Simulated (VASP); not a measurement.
CaSe:

```xyz
4
Lattice="4.1498 0.0000 0.0000 -2.0749 3.5938 0.0000 0.0000 0.0000 7.1991" Properties=species:S:1:pos:R:3 pbc="T T T"
Ca    0.0000    0.0000    0.0000
Ca    0.0000    0.0000    3.5995
Se    0.0000    2.3959    1.7998
Se    2.0749    1.1979    5.3993
```

* Program: VASP 6.6.1
* Task: relaxation of cell and atoms
* Functional: LDA
* Potentials or basis: VASP PAW LDA potentials, release 64 (Ca_sv, Se)
* Cutoff: 600 eV
* k mesh: 6 × 6 × 4
* Occupations: fermi-dirac, width 0.02 eV
* Spin: no spin polarisation

At the start: pressure -3.8 GPa; volume 26.84 Å³/atom.

How do energy, volume and symmetry change on relaxing?

Over 7 steps the energy falls by 26.0 meV/atom and the volume is 24.78 Å³/atom (-7.7 %); space group P6_3/mmc (No. 194, to 0.1 Å) before and after.

The path:
| step | energy change (eV) | largest force (eV/Å) | pressure (GPa) | volume (Å³) |
| --- | --- | --- | --- | --- |
| 1 | 0.0000 | 0.0000 | -3.81 | 107.37 |
| 2 | -0.0998 | 0.0000 | 0.86 | 97.76 |
| 3 | -0.1036 | 0.0000 | 0.00 | 99.20 |
| 4 | -0.1036 | 0.0000 | -0.10 | 99.36 |
| 5 | -0.1039 | 0.0000 | -0.09 | 99.33 |
| 6 | -0.1039 | 0.0000 | -0.07 | 99.31 |
| 7 | -0.1039 | 0.0000 | 0.02 | 99.14 |

Final structure:
```
Ca Se
1.0
     4.03814    0.00000    0.00000
    -2.01907    3.49713    0.00000
     0.00000    0.00000    7.02029
Ca Se
2 2
Direct
  0.00000 0.00000 0.00000
  0.00000 0.00000 0.50000
  0.33333 0.66667 0.25000
  0.66667 0.33333 0.75000
```

The LDA cell relaxation behind this (4 atoms in its input) needed 6 min on one MPI rank of Intel Xeon 8259CL. Command: `mpirun -np 1 vasp_std > vasp.out`. The host was shared with other jobs, which can slow a run.
